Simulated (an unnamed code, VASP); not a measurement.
## Two plane-wave programs on HfO2

POSCAR

```
HfO2
1.0
    0.0000000000     -4.8382036357      0.0000000000
    0.0000000000      0.0000000000     -3.2203479143
   10.6764072713      0.0000000000      0.0000000000
Hf O
4 8
Direct
    1.0000000000      0.0000000000      0.0441838572
    1.0000000000      0.0000000000      0.4973516236
    0.5000000000      0.5000000000      0.7239355067
    0.5000000000      0.5000000000      0.2707677404
    0.1949191830      0.5000000000      0.5856827143
    0.1949191830      0.5000000000      0.1325149480
    0.6949191830      0.0000000000      0.6356044159
    0.6949191830      0.0000000000      0.1824366496
    0.3050808170      0.0000000000      0.8122665975
    0.3050808170      0.0000000000      0.3590988312
    0.8050808170      0.5000000000      0.8621882991
    0.8050808170      0.5000000000      0.4090205328
```

Contents of INCAR.step1:

```
SYSTEM = HfO2
PREC = Accurate
ENCUT = 520
ISMEAR = 0
SIGMA = 0.05
LREAL = .False.
LASPH = .True.
NELM = 100
NBANDS = 56
GGA = PE
ALGO = Normal
EDIFF = 1E-4
LWAVE = .True.
LCHARG = .False.
```

The input INCAR.step2:

```
SYSTEM = HfO2
PREC = Accurate
ENCUT = 520
EDIFF = 1E-6
ISMEAR = 0
SIGMA = 0.05
LREAL = .False.
LASPH = .True.
NELM = 100
ALGO = Normal
ISIF = 2
LWAVE = .False.
LCHARG = .False.
METAGGA = R2SCAN
LMIXTAU = .True.
NBANDS = 56
ISTART = 1
```

KPOINTS

```
Automatic mesh
0
Gamma
  5 7 3
  0 0 0
```

Input for the unnamed code:

```yaml
crystal:
  lattice:
    - [0.0, -4.8382036357, 0.0]
    - [0.0, 0.0, -3.2203479143]
    - [10.6764072713, 0.0, 0.0]
  atoms:
    - { symbol: Hf, position: [1.0, 0.0, 0.0441838572] }
    - { symbol: Hf, position: [1.0, 0.0, 0.4973516236] }
    - { symbol: Hf, position: [0.5, 0.5, 0.7239355067] }
    - { symbol: Hf, position: [0.5, 0.5, 0.2707677404] }
    - { symbol: O, position: [0.194919183, 0.5, 0.5856827143] }
    - { symbol: O, position: [0.194919183, 0.5, 0.132514948] }
    - { symbol: O, position: [0.694919183, 0.0, 0.6356044159] }
    - { symbol: O, position: [0.694919183, 0.0, 0.1824366496] }
    - { symbol: O, position: [0.305080817, 0.0, 0.8122665975] }
    - { symbol: O, position: [0.305080817, 0.0, 0.3590988312] }
    - { symbol: O, position: [0.805080817, 0.5, 0.8621882991] }
    - { symbol: O, position: [0.805080817, 0.5, 0.4090205328] }
basis:
  ecutwfc: 500
kpoints:
  mp_grid: { grid: [5, 7, 3] }
hamiltonian:
  xc: r2scan
scf:
  occupations: { method: gaussian, width: 0.05 }
output:
  forces: true
  stress: true
  eigenvalues: true
```

Alike in both runs: task single point; functional r2SCAN; k mesh 5 × 7 × 3; occupations gaussian, width 0.05 eV; no spin polarisation.

```csv
,VASP,unnamed code
version,VASP 6.6.1,unnamed code
potentials or method,"VASP PAW PBE potentials, release 64 (Hf_pv, O)","scalar-relativistic, plane waves, PAW"
plane-wave cutoff (eV),520,500
valence electrons in the cell,88,152
```

```tsv
	VASP	unnamed code	unnamed code less VASP
gap on the k mesh at the Fermi level (eV)	0.50	0.53	+0.030
least direct gap on the mesh (eV)	0.50	0.53	+0.030
pressure (GPa)	-10.8	-8.2	+2.54
traceless stress, the component that is largest in VASP (GPa)	-10.46	-10.67	-0.212
rms of the force components (eV/Å)	1.695	1.725	+0.0294
```

VASP's potentials were made for PBE, not for r2SCAN. Atom by atom the forces differ by 0.053 eV/Å (rms over components). VASP's potentials hold 88 valence electrons a cell and the unnamed code's 152, so a difference there can come from the potentials and not from the codes.

Neither program's run includes spin-orbit coupling.

Time and hardware:

|  | unnamed code | VASP |
| --- | --- | --- |
| wall time | 69 s | not given |
| run on | 2 threads | 1 core |
| processor | Arm Neoverse V1 | Intel Xeon 6975P-C (Granite Rapids) |
| launch command | `dft run input.yaml --threads 2 --pin off --max-ram 5120MiB --backend cpu --events-out ev --progress --plain --runs-dir out` | `mpirun -np 1 vasp_std > vasp.out` |

Each time is that of a single run on a shared host, so it is rough. A time includes anything else that the run computed. The unnamed code was a development build.
